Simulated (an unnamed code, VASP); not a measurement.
# Li3H2: VASP beside the unnamed code

File INCAR:

```
ALGO = Normal ; EDIFF = 1E-6
ENCUT = 520 ; GGA = PE
ISIF = 2 ; ISMEAR = 0
LASPH = True ; LCHARG = False
LREAL = False ; LWAVE = False
NBANDS = 14 ; NELM = 100
PREC = Accurate ; SIGMA = 0.1
```

The input KPOINTS:

```
k-points
0
Gamma
  8 8 8
```

POSCAR

```
Li3H2
1.0
   -1.3883892300      1.3883892300      6.2354284800
    1.3883892300     -1.3883892300      6.2354284800
    1.3883892300      1.3883892300     -6.2354284800
Li H
3 2
Direct
    0.4000000100      0.4000000100      0.0000000000
    0.5999999900      0.5999999900      0.0000000000
    0.0000000000      0.0000000000      0.0000000000
    0.2000000000      0.2000000000      0.0000000000
    0.8000000000      0.8000000000      0.0000000000
```

Input for the unnamed code:

```yaml
crystal:
  lattice:
    - [-1.38838923, 1.38838923, 6.23542848]
    - [1.38838923, -1.38838923, 6.23542848]
    - [1.38838923, 1.38838923, -6.23542848]
  atoms:
    - { symbol: Li, position: [0.40000001, 0.40000001, 0.0] }
    - { symbol: Li, position: [0.59999999, 0.59999999, 0.0] }
    - { symbol: Li, position: [0.0, 0.0, 0.0] }
    - { symbol: H, position: [0.2, 0.2, 0.0] }
    - { symbol: H, position: [0.8, 0.8, 0.0] }
basis:
  ecutwfc: 420
kpoints:
  mp_grid: { grid: [8, 8, 8] }
hamiltonian:
  xc: pbe
scf:
  occupations: { method: gaussian, width: 0.1 }
  lower_state_search: "off"
output:
  forces: true
  stress: true
  eigenvalues: true
```

Change from the starting cell: species swapped into the Nb3Au2 type (I4/mmm, No. 139).

Alike in both runs: task single point; functional PBE; k mesh 8 × 8 × 8; occupations gaussian, width 0.1 eV; no spin polarisation.

```csv
,VASP,unnamed code
version,VASP 6.6.1,unnamed code
potentials or method,"VASP PAW PBE potentials, release 64 (Li_sv, H)","scalar-relativistic, plane waves, PAW"
plane-wave cutoff (eV),520,420
valence electrons in the cell,11,11
```

```tsv
	VASP	unnamed code	unnamed code less VASP
gap on the k mesh at the Fermi level (eV)	none	none	-
rms of the force components (eV/Å)	1.290	1.285	-0.0054
```

Atom by atom the forces differ by 0.005 eV/Å (rms over components). A gap of «none» marks a metal or a gap that the smearing closes.

The k mesh is coarse, so the values compare programs but aren't converged. Noted on VASP's run: the cutoff is under 1.25 times that of the potentials, so the pressure is a little rough.

Time and hardware:

- unnamed code: 2.2 s of wall time on 1 thread of an AMD EPYC 7R13 (Zen 3), started by `dft run input.yaml --threads 1 --pin off --max-ram 2048MiB --backend cpu --events-out ev --progress --plain --runs-dir out`.

Each run was timed once on a host shared with other jobs, which can slow it. A time includes anything else that the run computed. The unnamed code was a development build. These times show the scale of the cost.
